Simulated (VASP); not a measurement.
Wanted: the native input for a VASP 6.6.1 run.

```yaml
Task: single point
Functional: PBE
Potentials_or_basis: VASP PAW PBE potentials, release 64 (Ag, O)
Cutoff: 600 eV
k_mesh: 6 × 6 × 6
Occupations: fermi-dirac, width 0.05 eV
Spin: no spin polarisation
Dipole_correction: no
Further_INCAR_settings: ALGO = Normal; EDIFF = 1e-06; NBANDS = 37
```

The structure of Ag2O lies in POSCAR:

```
Ag2O
1.0
    4.6863346164      0.0000000000      0.0000000000
    0.0000000000      4.6863346164      0.0000000000
    0.0000000000      0.0000000000      4.6863346164
Ag O
4 2
Direct
    0.7500000000      0.2500000000      0.7500000000
    0.7500000000      0.7500000000      0.2500000000
    0.2500000000      0.7500000000      0.7500000000
    0.2500000000      0.2500000000      0.2500000000
    0.5000000000      0.5000000000      0.5000000000
    0.0000000000      0.0000000000      0.0000000000
```

One way to write it, as run:

INCAR

```
ALGO = Normal ; EDIFF = 1E-6
ENCUT = 600 ; GGA = PE
GGA_COMPAT = F ; ISIF = 2
ISMEAR = -1 ; LASPH = T
LCHARG = F ; LREAL = F
LWAVE = F ; NBANDS = 37
NELM = 120 ; PREC = Accurate
SIGMA = 0.05
```

KPOINTS

```
k-points
0
Gamma
  6 6 6
```

Potentials or basis: VASP PAW PBE potentials, release 64 (Ag, O).

Run with:

```bash
$ cat potpaw_PBE.64/Ag/POTCAR potpaw_PBE.64/O/POTCAR > POTCAR
$ mpirun -np 1 vasp_std > vasp.out
```

It gave:

```yaml
Pressure: 6.7 GPa
```

Caveat: the cell stands under pressure.

It took 2.9 min on 1 thread of Intel Xeon 8259CL (shared host), peak memory 0.27 GiB.
